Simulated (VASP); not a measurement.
# Mn (P6_3/mmc) in VASP: a series of runs, part 2 of 3

VASP 6.6.1. Earlier steps stand in the parts before.

**3. Single point, PBEsol (strain +0.000 along x and y, -0.015 along z)**

Contents of INCAR:

```
SYSTEM = Mn
PREC     = Accurate       ! precision mode
ENCUT    = 520            ! plane-wave cutoff, eV
EDIFF    = 1E-7           ! SCF threshold, eV
ISMEAR   = 0              ! smearing method
SIGMA    = 0.15           ! smearing width, eV
LREAL    = .FALSE.        ! projectors in reciprocal space
LASPH    = .TRUE.         ! aspherical terms in the spheres
NELM     = 80             ! most SCF steps
ALGO     = Fast           ! electronic algorithm
ISIF     = 2              ! what is computed and relaxed
LWAVE    = .FALSE.        ! write WAVECAR
LCHARG   = .FALSE.        ! write CHGCAR
GGA      = PS             ! functional
NBANDS   = 20             ! bands
```

Contents of KPOINTS:

```
regular mesh
0
G
  21 21 12
  0 0 0
```

Contents of POSCAR:

```
Mn
1.0
    2.4836457705      0.0000000000      0.0000000000
   -1.2418228852      2.1509003313      0.0000000000
    0.0000000000      0.0000000000      3.9658020750
Mn
2
Direct
    0.6666666667      0.3333333333      0.7500000000
    0.3333333333      0.6666666667      0.2500000000
```

Potentials or basis: VASP PAW PBE potentials, release 64 (Mn_pv).

The run is started by

```
$ cat potpaw_PBE.64/Mn_pv/POTCAR > POTCAR
$ mpirun -np 1 vasp_std > vasp.out
```

OUTCAR:

```text
SYSTEM = Mn
   PREC = Accurate
   ENCUT = 520
   EDIFF = 1E-7
   ISMEAR = 0
   LREAL = .FALSE.
   LASPH = .TRUE.
   NELM = 80
   ISIF = 2
   GGA = PS

 ion  position               nearest neighbor table
   1  0.667  0.333  0.750-   2 2.45   2 2.45   2 2.45   2 2.45   2 2.45   2 2.45
   2  0.333  0.667  0.250-   1 2.45   1 2.45   1 2.45   1 2.45   1 2.45   1 2.45

  LATTYP: Found a hexagonal cell.
 ALAT       =     2.4836457705
 C/A-ratio  =     1.5967663836

  Lattice vectors:

 A1 = (   2.4836457705,   0.0000000000,   0.0000000000)
 A2 = (  -1.2418228852,   2.1509003313,   0.0000000000)
 A3 = (   0.0000000000,   0.0000000000,   3.9658020750)

Analysis of symmetry for initial positions (statically):
=====================================================================
 Subroutine PRICEL returns:
 Original cell was already a primitive cell.

 Routine SETGRP: Setting up the symmetry group for a
 hexagonal supercell.

 Subroutine GETGRP returns: Found 24 space group operations
 (whereof 12 operations were pure point group operations)
 out of a pool of 24 trial point group operations.

The static configuration has the point symmetry D_3d.
 The point group associated with its full space group is D_6h.

Analysis of symmetry for dynamics (positions and initial velocities):
=====================================================================
 Subroutine PRICEL returns:
 Original cell was already a primitive cell.

 Routine SETGRP: Setting up the symmetry group for a
 hexagonal supercell.

 Subroutine GETGRP returns: Found 24 space group operations
 (whereof 12 operations were pure point group operations)
 out of a pool of 24 trial point group operations.

The dynamic configuration has the point symmetry D_3d.
 The point group associated with its full space group is D_6h.

 Subroutine INISYM returns: Found 24 space group operations
 (whereof 12 operations are pure point group operations),
 and found     1 'primitive' translations

[... 109 lines left out ...]
   ISMEAR =     0;   SIGMA  =   0.15  broadening in eV -4-tet -1-fermi 0-gaus
   EFERMI_NEDOS =   21; number of points for ismear=-14 and -15
   IALGO  =     68    algorithm
   IMIX   =      4    mixing-type and parameters
     AMIX     =   0.40;   BMIX     =  1.00
     AMIX_MAG =   1.60;   BMIX_MAG =  1.00
  volume/ion in A,a.u.               =      10.59        71.48
  Fermi-wavevector in a.u.,A,eV,Ry     =   1.752746  3.312209 41.798705  3.072118
  Thomas-Fermi vector in A             =   2.823016
   LORBIT       =      0    0 simple, 1 ext, 2 COOP (PROOUT), +10 PAW based schemes
   GGA     = PS    functional components
   LHFCALC =     F    Hartree Fock is set to
   AEXX    =    0.0000 exact exchange contribution
   IVDW    =     0    specifies the selected vdW correction
   LEPSILON=     F    determine dielectric tensor
   LRPA    =     F    only Hartree local field effects (RPA)
 non-spin polarized calculation
 RMM-DIIS sequential band-by-band and
 Gauss-broadening in eV      SIGMA  =   0.15
  energy-cutoff  :      520.00
  volume of cell :       21.19
 maximum number of plane-waves:       584
   NGX =  9   NGY =  9   NGZ = 15

 number of electron      26.0000003 magnetization

 Free energy of the ion-electron system (eV)
  ---------------------------------------------------
  ext. energy  EPLUGINS =         0.00000000
  ---------------------------------------------------
  free energy    TOTEN  =       -19.41473629 eV

  energy without entropy =      -19.38302041  energy(sigma->0) =      -19.39887835

 E-fermi :  10.3923     XC(G=0): -14.2749

 val. band max:       10.3891619213   @ k =   0.1905   0.0952   0.4167
 cond. band min:      10.3923392021   @ k =   0.2857   0.1905   0.5000
 fundamental gap:      0.0031772809
 Fermi energy:        10.3922930375

 k-point     1 :       0.0000    0.0000    0.0000
  band No.  band energies     occupation
      1     -37.7447      2.00000
      2     -37.0567      2.00000
      3     -37.0567      2.00000
      4     -36.9381      2.00000
      5     -36.9381      2.00000
      6     -36.8988      2.00000
[... 541 lines left out ...]
     19      20.1182      0.00000
     20      25.5193      0.00000

 [... further k-points ...]

------------------------ aborting loop because EDIFF is reached ----------------------------------------

  FORCE on cell =-STRESS in cart. coord.  units (eV):
  Direction    XX          YY          ZZ          XY          YZ          ZX
  --------------------------------------------------------------------------------------
  -------------------------------------------------------------------------------------
  Total       -1.1908586     -1.1908586     -0.6475487     -0.0000000     -0.0000000     -0.0000000
  in kB      -90.0595592    -90.0595592    -48.9713460     -0.0000000     -0.0000000     -0.0000000
  external PRESSURE =     -76.3634881 kB  Pullay stress =       0.0000000 kB

 VOLUME and BASIS-vectors are now :
 -----------------------------------------------------------------------------
  energy-cutoff  :      520.00
  volume of cell :       21.19
      direct lattice vectors                 reciprocal lattice vectors
     2.483645770  0.000000000  0.000000000     0.402633907  0.232460795  0.000000000
    -1.241822885  2.150900331  0.000000000     0.000000000  0.464921589  0.000000000
     0.000000000  0.000000000  3.965802075     0.000000000  0.000000000  0.252155801

 POSITION                                       TOTAL-FORCE (eV/Angst)
 -----------------------------------------------------------------------------------
      1.24182      0.71697      2.97435        -0.000000      0.000000      0.000000
     -0.00000      1.43393      0.99145         0.000000     -0.000000      0.000000
 -----------------------------------------------------------------------------------
    total drift:                               -0.000000      0.000000     -0.000000

  FREE ENERGIE OF THE ION-ELECTRON SYSTEM (eV)
  ---------------------------------------------------
  free  energy   TOTEN  =       -19.4147362908 eV

  energy  without entropy=      -19.3830204097  energy(sigma->0) =      -19.39887835
```

OSZICAR:

```text
N       E                     dE             d eps       ncg     rms          rms(c)
DAV:   1     0.247246775734E+03    0.24725E+03   -0.15784E+04 13556   0.185E+03
DAV:   2    -0.135740129452E+02   -0.26082E+03   -0.25260E+03 13516   0.461E+02
DAV:   3    -0.231297755415E+02   -0.95558E+01   -0.94662E+01 14408   0.104E+02
DAV:   4    -0.232257823324E+02   -0.96007E-01   -0.95997E-01 14556   0.103E+01
DAV:   5    -0.232276642701E+02   -0.18819E-02   -0.18819E-02 14556   0.145E+00    0.203E+01
RMM:   6    -0.195575589791E+02    0.36701E+01   -0.16726E+01 14114   0.422E+01    0.308E+00
RMM:   7    -0.194381030588E+02    0.11946E+00   -0.66004E-01 14338   0.884E+00    0.109E+00
RMM:   8    -0.194197619544E+02    0.18341E-01   -0.34225E-02 14450   0.174E+00    0.524E-01
RMM:   9    -0.194146787860E+02    0.50832E-02   -0.69995E-03 14591   0.108E+00    0.707E-02
RMM:  10    -0.194147578918E+02   -0.79106E-04   -0.13884E-03 16308   0.444E-01    0.524E-02
RMM:  11    -0.194147483812E+02    0.95106E-05   -0.12121E-04 15309   0.124E-01    0.250E-02
RMM:  12    -0.194147283317E+02    0.20050E-04   -0.24452E-05 14746   0.557E-02    0.866E-03
RMM:  13    -0.194147361744E+02   -0.78427E-05   -0.49703E-06 14936   0.241E-02    0.357E-03
RMM:  14    -0.194147370336E+02   -0.85919E-06   -0.93867E-07 12516   0.839E-03    0.554E-03
RMM:  15    -0.194147368475E+02    0.18614E-06   -0.15861E-07  8520   0.418E-03    0.457E-03
RMM:  16    -0.194147363414E+02    0.50604E-06   -0.51042E-08  7797   0.252E-03    0.240E-03
RMM:  17    -0.194147362908E+02    0.50670E-07   -0.10639E-08  7266   0.105E-03
   1 F= -.19414736E+02 E0= -.19398878E+02  d E =-.317159E-01
```

Wall time 2.4 min (1 thread of Intel Xeon Platinum 8375C at 2.90GHz (Ice Lake), shared host); peak memory 0.21 GiB.

Results:

```yaml
Free_energy: -19.4147 eV
Pressure: -7.6 GPa
Band_gap_on_the_k_mesh: zero (band 13 reaches 11.40 eV, above the bottom of band 14 at 9.32 eV)
```

Stress tensor (GPa, compression positive):
```
-9.01  0.00  0.00
 0.00 -9.01  0.00
 0.00  0.00 -4.90
```

Levels at points of the mesh, in eV from the Fermi level:
| k point | band 9 | band 10 | band 11 | band 12 | band 13 | band 14 | band 15 | band 16 | band 17 | band 18 |
| --- | --- | --- | --- | --- | --- | --- | --- | --- | --- | --- |
| (0.00, 0.00, 0.00) | -0.97 | -0.97 | -0.87 | -0.47 | -0.47 | -0.01 | -0.01 | 0.93 | 1.66 | 1.66 |
| (0.00, 0.00, 0.50) | -1.48 | -1.48 | -1.08 | -1.08 | -1.08 | -1.08 | 1.23 | 1.23 | 1.23 | 1.23 |

Caveat: the cell differs from its parent crystal (strain +0.000 along x and y, -0.015 along z); the PAW data sets were made with another functional, which shifts forces and pressure a little; the run has no spin polarisation. Spin polarisation is off, so any magnetic state and its effect on volume and gap are missing.

(Part 2 of 3 ends here.)
